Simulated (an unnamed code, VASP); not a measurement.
## Ca: VASP beside the unnamed code

```
Ca
1.0
    -2.27360    2.27360    2.24000
     2.27360   -2.27360    2.24000
     2.27360    2.27360   -2.24000
Ca
1
Cartesian
  0.0000 0.0000 0.0000
```

Change from the starting cell: strain +0.015 along x and y, +0.000 along z, atoms carried along.

Alike in both runs: task single point; functional r2SCAN; k mesh 16 × 16 × 16; occupations gaussian, width 0.15 eV; no spin polarisation.

|  | VASP | unnamed code |
| --- | --- | --- |
| version | VASP 6.6.1 | unnamed code |
| potentials or method | VASP PAW PBE potentials, release 64 (Ca_sv) | scalar-relativistic, plane waves, PAW |
| plane-wave cutoff (eV) | 520 | 500 |
| valence electrons in the cell | 10 | 10 |

```tsv
	VASP	unnamed code	unnamed code less VASP
gap on the k mesh at the Fermi level (eV)	none	none	-
pressure (GPa)	-1.0	-1.1	-0.04
```

VASP's potentials were made for PBE, not for r2SCAN. A gap of «none» marks a metal or a gap that the smearing closes. The functional is the same, so the differences come from potentials, cutoffs and numerics.

Run times:

|  | VASP | unnamed code |
| --- | --- | --- |
| wall time | not given | 17 s |
| run on | 1 core | 1 thread |
| processor | Intel Xeon Platinum 8559C (Emerald Rapids) | Arm Neoverse V1 |
| launch command | `mpirun -np 1 vasp_std > vasp.out` | `dft run input.yaml --threads 1 --pin off --max-ram 2560MiB --backend cpu --events-out ev --progress --plain --runs-dir out` |

Each time is that of a single run on a shared host, so it is rough. A time includes anything else that the run computed. The unnamed code was a development build.
